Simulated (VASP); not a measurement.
Wanted: the native input for a VASP 6.6.1 run.

* Task: single point
* Functional: PBEsol
* Potentials or basis: VASP PAW PBE potentials, release 64 (Fe)
* Cutoff: 520 eV
* k mesh: 18 × 18 × 1
* Occupations: fermi-dirac, width 0.1 eV
* Spin: collinear spin, ferromagnetic start
* Starting moments: [2.5] μB
* Dipole correction: yes
* Further INCAR settings: ALGO = Normal; EDIFF = 1e-07; NBANDS = 14

The structure of Fe lies in POSCAR:

```
Fe
1.0
    2.4145914292      0.0000000000      0.0000000000
   -0.8048638097      2.2764986311      0.0000000000
    0.0000000000      0.0000000000     16.0000000000
Fe
1
Direct
    0.0000000000      0.0000000000      0.5000000000
```

One way to write it, as run:

INCAR

```
PREC     = Accurate       # precision mode
ENCUT    = 520            # plane-wave cutoff, eV
EDIFF    = 1E-7           # SCF threshold, eV
ISMEAR   = -1             # smearing method
SIGMA    = 0.1            # smearing width, eV
LREAL    = F              # projectors in reciprocal space
LASPH    = T              # aspherical terms in the spheres
NELM     = 150            # most SCF steps
ALGO     = Normal         # electronic algorithm
ISIF     = 2              # what is computed and relaxed
LWAVE    = F              # write WAVECAR
LCHARG   = T              # write CHGCAR
ISPIN    = 2              # spin polarisation
MAGMOM   = 2.5            # initial moments
LORBIT   = 11             # projections on sites
LMAXMIX  = 4              # l up to which the mixer works
LDIPOL   = T            
IDIPOL   = 3            
DIPOL    = 0.5 0.5 0.500
GGA      = PS             # functional
LELF     = T              # ELF
LVHAR    = T            
LVACPOTAV= T            
NBANDS   = 14             # bands
```

KPOINTS

```
Automatic mesh
0
Gamma
  18 18 1
```

Potentials or basis: VASP PAW PBE potentials, release 64 (Fe).

The run is started by

```console
$ cat potpaw_PBE.64/Fe/POTCAR > POTCAR
$ mpirun -np 1 vasp_std > vasp.out
```

It gave:

| Quantity | Value |
| --- | --- |
| Net moment | 2.85 μB per cell |
| Site moments | Fe +2.77 μB |
| Valence electrons inside the program's atomic spheres | Fe 6.96 |

Wall time 3.3 min on 1 thread of AMD EPYC 9R45 96-Core Processor (Zen 5) (shared host), peak memory 0.3 GiB.
